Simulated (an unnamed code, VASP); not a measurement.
WSe2 in VASP and in the unnamed code

The input INCAR:

```
ALGO = Normal
EDIFF = 1E-8
ENCUT = 400
GGA = PE
GGA_COMPAT = False
ISIF = 2
ISMEAR = -1
LASPH = True
LCHARG = False
LEFG = True
LREAL = False
LWAVE = False
NBANDS = 35
NELM = 120
PREC = Accurate
SIGMA = 0.08
```

KPOINTS

```
k-points
0
Gamma
  11 11 3
```

Contents of POSCAR:

```
WSe2
1.0
    3.2241984815      0.0000000000      0.0000000000
   -1.6120992407      2.7922377918      0.0000000000
    0.0000000000      0.0000000000     12.9700000000
W Se
2 4
Direct
    0.3333333333      0.6666666667      0.2500000000
    0.6666666667      0.3333333333      0.7500000000
    0.3333333333      0.6666666667      0.6210000000
    0.6666666667      0.3333333333      0.1210000000
    0.3333333333      0.6666666667      0.8790000000
    0.6666666667      0.3333333333      0.3790000000
```

Input for the unnamed code:

```yaml
crystal:
  lattice:
    - [3.2241984815, 0.0, 0.0]
    - [-1.6120992407, 2.7922377918, 0.0]
    - [0.0, 0.0, 12.97]
  atoms:
    - { symbol: W, position: [0.3333333333, 0.6666666667, 0.25] }
    - { symbol: W, position: [0.6666666667, 0.3333333333, 0.75] }
    - { symbol: Se, position: [0.3333333333, 0.6666666667, 0.621] }
    - { symbol: Se, position: [0.6666666667, 0.3333333333, 0.121] }
    - { symbol: Se, position: [0.3333333333, 0.6666666667, 0.879] }
    - { symbol: Se, position: [0.6666666667, 0.3333333333, 0.379] }
kpoints:
  mp_grid: { grid: [11, 11, 3] }
scf:
  occupations: { method: fermi_dirac, width: 0.08 }
hamiltonian:
  xc: pbe
  pseudopotentials: { kind: all_electron, datasets: crystal }
output:
  forces: true
  stress: true
  eigenvalues: true
  efg: { contact_densities: true }
```

Change from the starting cell: equal xx and yy strain of -2 %, crystal datasets.

Alike in both runs: task electric field gradients; functional PBE; k mesh 11 × 11 × 3; occupations fermi-dirac, width 0.08 eV; no spin polarisation.

|  | VASP | unnamed code |
| --- | --- | --- |
| version | VASP 6.6.1 | unnamed code |
| potentials or method | VASP PAW PBE potentials, release 64 (W_sv, Se), cutoff 400 eV | all-electron PAW with datasets made for the crystal, scalar-relativistic |

|  | VASP | unnamed code | unnamed code less VASP |
| --- | --- | --- | --- |
| pressure (GPa) | 10.2 | 9.9 | -0.32 |
| traceless stress, the component that is largest in VASP (GPa) | -0.72 | -0.82 | -0.108 |
| rms of the force components (eV/Å) | 0.326 | 0.301 | -0.0246 |
| size of Vzz on the site where it differs most (V/Å²) | 146.1 | 154.3 | +8.15 |

Atom by atom the forces differ by 0.025 eV/Å (rms over components). The unnamed code ran all-electron here, and VASP with PAW potentials.

Neither program's run includes spin-orbit coupling.

Cost of the runs:

- unnamed code: 26 s of wall time on 2 threads of an AMD EPYC 7R43 (Zen 3), started by `dft run input.yaml --threads 2 --pin off --max-ram 6144MiB --backend cpu --events-out ev --progress --plain --runs-dir out`.

Each time is that of a single run on a host shared with other jobs, which can slow it. A run may also have computed things that aren't shown. The unnamed code was a development build.
